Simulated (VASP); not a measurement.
A run of VASP 6.6.1 is set up as follows.

File POSCAR:

```
BN
1.0
    2.4913353502      0.0000000000      0.0000000000
   -1.2456676751      2.1575597026      0.0000000000
    0.0000000000      0.0000000000      4.0010591828
B N
2 2
Direct
    0.0000000000      0.0000000000      0.0000000000
    0.0000000000      0.0000000000      0.5000000000
    0.3333333333      0.6666666667      0.2500000000
    0.6666666667      0.3333333333      0.7500000000
```

The input INCAR.step1:

```
PREC = Accurate ; ENCUT = 500
EDIFF = 1E-8 ; ISMEAR = 0
SIGMA = 0.01 ; LREAL = False
LASPH = True ; NELM = 80
ALGO = Normal ; LWAVE = True
LCHARG = False ; METAGGA = R2SCAN
LMIXTAU = True
```

File INCAR.step2:

```
PREC = Accurate ; ENCUT = 500
EDIFF = 1E-8 ; ISMEAR = 0
SIGMA = 0.01 ; LREAL = False
LASPH = True ; NELM = 1
ALGO = Exact ; LWAVE = True
LCHARG = False ; METAGGA = R2SCAN
LMIXTAU = True ; NBANDS = 38
LOPTICS = True ; ISTART = 1
```

File INCAR.step3:

```
PREC = Accurate ; ENCUT = 500
EDIFF = 1E-8 ; ISMEAR = 0
SIGMA = 0.01 ; LREAL = False
LASPH = True ; ALGO = EVGW0
LWAVE = False ; LCHARG = False
METAGGA = R2SCAN ; LMIXTAU = True
NELMGW = 1 ; NBANDS = 38
ENCUTGW = 60.0 ; NOMEGA = 48
PRECFOCK = Fast ; ISTART = 1
NBANDSGW = 16
```

Contents of KPOINTS:

```
Automatic mesh
0
Gamma
  6 6 2
```

Potentials or basis: VASP PAW PBE potentials, release 64 (B_GW, N_GW).

Run with:

```sh
$ cat potpaw_PBE.64/B_GW/POTCAR potpaw_PBE.64/N_GW/POTCAR > POTCAR
$ cp INCAR.step1 INCAR
$ mpirun -np 1 vasp_std > vasp.out
$ cp INCAR.step2 INCAR
$ mpirun -np 1 vasp_std > vasp.out
$ cp INCAR.step3 INCAR
$ mpirun -np 1 vasp_std > vasp.out
```

What does it give for the quasiparticle gap?

1.94 eV.

What does it give for the least direct quasiparticle gap?

6.50 eV.

Estimate the band gap on the k mesh, mean-field level.

1.76 eV, indirect (least direct gap 6.00 eV).

Caveat: the k points lie up to 0.79 Å⁻¹ apart; bands, screening cutoff and mesh are small and nothing is extrapolated, so the quasiparticle values aren't converged. A k mesh can miss the band edges.

The VASP run behind this (4 atoms in its input) took 59 s of wall time on one MPI rank of AMD EPYC 9R45 (Zen 5). The host was shared with other jobs.
